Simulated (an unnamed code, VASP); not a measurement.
**One calculation of Si2W, two programs**

The input INCAR:

```
PREC = Accurate
ENCUT = 520
EDIFF = 1E-6
ISMEAR = 0
SIGMA = 0.15
LREAL = F
LASPH = T
NELM = 60
ALGO = Normal
ISIF = 2
LWAVE = F
LCHARG = F
GGA = PE
NBANDS = 18
```

The input KPOINTS:

```
regular mesh
0
Gamma
  18 18 18
```

The input POSCAR:

```
Si2W
1.0
   -1.5909520819      1.5909520819      4.3759137012
    1.5909520819     -1.5909520819      4.3759137012
    1.5909520819      1.5909520819     -4.3759137012
Si W
2 1
Direct
    0.3345726944      0.3345726944      0.0000000000
    0.6654273056      0.6654273056      0.0000000000
    0.0000000000      0.0000000000      0.0000000000
```

Input for the unnamed code:

```yaml
crystal:
  lattice:
    - [-1.5909520819, 1.5909520819, 4.3759137012]
    - [1.5909520819, -1.5909520819, 4.3759137012]
    - [1.5909520819, 1.5909520819, -4.3759137012]
  atoms:
    - { symbol: Si, position: [0.3345726944, 0.3345726944, 0.0] }
    - { symbol: Si, position: [0.6654273056, 0.6654273056, 0.0] }
    - { symbol: W, position: [0.0, 0.0, 0.0] }
basis:
  ecutwfc: 420
kpoints:
  mp_grid: { grid: [18, 18, 18] }
hamiltonian:
  xc: pbe
  pseudopotentials: { kind: paw, paw: { folder: soft_1 } }
scf:
  occupations: { method: gaussian, width: 0.15 }
output:
  forces: true
  stress: true
  eigenvalues: true
```

Alike in both runs: task single point; functional PBE; k mesh 18 × 18 × 18; occupations gaussian, width 0.15 eV; no spin polarisation.

```csv
,VASP,unnamed code
version,VASP 6.6.1,unnamed code
potentials or method,"VASP PAW PBE potentials, release 64 (Si, W_sv)","scalar-relativistic, plane waves, PAW"
plane-wave cutoff (eV),520,420
valence electrons in the cell,22,22
```

|  | VASP | unnamed code | unnamed code less VASP |
| --- | --- | --- | --- |
| gap on the k mesh at the Fermi level (eV) | none | none | - |
| pressure (GPa) | -12.9 | -13.0 | -0.04 |
| traceless stress, the component that is largest in VASP (GPa) | -21.20 | -21.17 | +0.035 |
| rms of the force components (eV/Å) | 0.190 | 0.193 | +0.0023 |

Atom by atom the forces differ by 0.002 eV/Å (rms over components). A gap of «none» marks a metal or a gap that the smearing closes.

Spin-orbit coupling is off throughout.

How long it took:

|  | unnamed code | VASP |
| --- | --- | --- |
| wall time | 15 s | not given |
| run on | 2 threads | 1 core |
| processor | Arm Neoverse N1 | Intel Xeon Platinum 8488C (Sapphire Rapids) |
| launch command | `dft run input.yaml --threads 2 --pin off --max-ram 4096MiB --backend cpu --events-out ev --progress --plain --runs-dir out` | `mpirun -np 1 vasp_std > vasp.out` |

Each run was timed once on a host shared with other jobs, which can slow it. A run may also have computed things that aren't shown. The unnamed code was a development build. These times show the scale of the cost.
